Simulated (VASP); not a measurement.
A run of VASP 6.6.1 is set up as follows.

Contents of INCAR:

```
SYSTEM = InW4S8
ALGO = Normal
EDIFF = 1E-6
ENCUT = 400
GGA = PE
GGA_COMPAT = .FALSE.
ISIF = 2
ISMEAR = -1
ISPIN = 2
LASPH = .TRUE.
LCHARG = .FALSE.
LMAXMIX = 4
LORBIT = 11
LREAL = .FALSE.
LWAVE = .FALSE.
MAGMOM = 0 0 0 0 0 0 0 0 0 0 0 0 0
NBANDS = 74
NELM = 200
NELMDL = -8
PREC = Accurate
SIGMA = 0.02
```

The input KPOINTS:

```
k-points
0
G
  3 3 1
  0 0 0
```

The input POSCAR:

```
InW4S8
1.0
    6.3600000000      0.0000000000      0.0000000000
   -3.1800000000      5.5079220000      0.0000000000
    0.0000000000      0.0000000000     14.1500000000
W S In
4 8 1
Direct
    0.0014813167      0.0042101177      0.1792475618
    0.0068348856      0.5141521612      0.1798030389
    0.5046262279      0.0051011979      0.1798078445
    0.5081859437      0.5155410698      0.1796400707
    0.3405618552      0.1779529558      0.2901628975
    0.3393381696      0.1770266536      0.0692224735
    0.3379442207      0.6755654855      0.2929426855
    0.3383166463      0.6764694562      0.0673558304
    0.8399393610      0.1775174013      0.2918885512
    0.8389195826      0.1772303602      0.0685661484
    0.8389670076      0.6775604302      0.2935363251
    0.8379816758      0.6759180686      0.0667595760
    0.0725203272      0.0826761890      0.4594414841
```

Potentials or basis: VASP PAW PBE potentials, release 64 (W_sv, S, In_d).

Run with:

```console
$ cat potpaw_PBE.64/W_sv/POTCAR potpaw_PBE.64/S/POTCAR potpaw_PBE.64/In_d/POTCAR > POTCAR
$ mpirun -np 1 vasp_std > vasp.out
```

(1) Predict the net moment.

(2) Estimate the largest force.

Answers

(1) 0.00 μB per cell.

(2) 0.135 eV/Å.

Caveat: the k points lie up to 0.38 Å⁻¹ apart; there is no dipole correction, which matters where the two faces differ; no moment was typed at the start, so none could form.

Time and hardware: the PBE single point behind this (13 atoms in its input) took 14 min of wall time on one MPI rank of virtual AMD Turin. The host was shared with other jobs.
